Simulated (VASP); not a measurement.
A run of VASP 6.6.1 is set up as follows.

File INCAR:

```
PREC = Accurate
ENCUT = 400
EDIFF = 1E-6
ISMEAR = 0
SIGMA = 0.04
LREAL = F
LASPH = T
NELM = 120
ALGO = Normal
ISIF = 2
LWAVE = F
LCHARG = F
LDIPOL = T
IDIPOL = 3
DIPOL = 0.5 0.5 0.628
GGA = PE
IVDW = 13
NBANDS = 12
GGA_COMPAT = F
NELMDL = -8
```

The input KPOINTS:

```
Automatic mesh
0
Gamma
  12 12 1
```

Contents of POSCAR:

```
As
1.0
    3.5953302845      0.0000000000      0.0000000000
   -1.7976651423      3.1136473614      0.0000000000
    0.0000000000      0.0000000000     22.4800000000
As
2
Direct
    0.3333333333      0.6666666667      0.5969585010
    0.0000000000      0.0000000000      0.6585980935
```

Potentials or basis: VASP PAW PBE potentials, release 64 (As).

Launch:

```bash
$ cat potpaw_PBE.64/As/POTCAR > POTCAR
$ mpirun -np 1 vasp_std > vasp.out
```

Task: What does it give for the largest force?

Result: 0.146 eV/Å.

Task: Predict the dispersion energy per atom.

Result: -0.244 eV.

Forces on the atoms (eV/Å):
```
As   0.000  0.000 -0.146
As   0.000  0.000  0.146
```

The PBE+D4 single point behind this (2 atoms in its input) took 67 s on one MPI rank of Intel Xeon (Emerald Rapids). The host was shared with other jobs, which can slow a run.
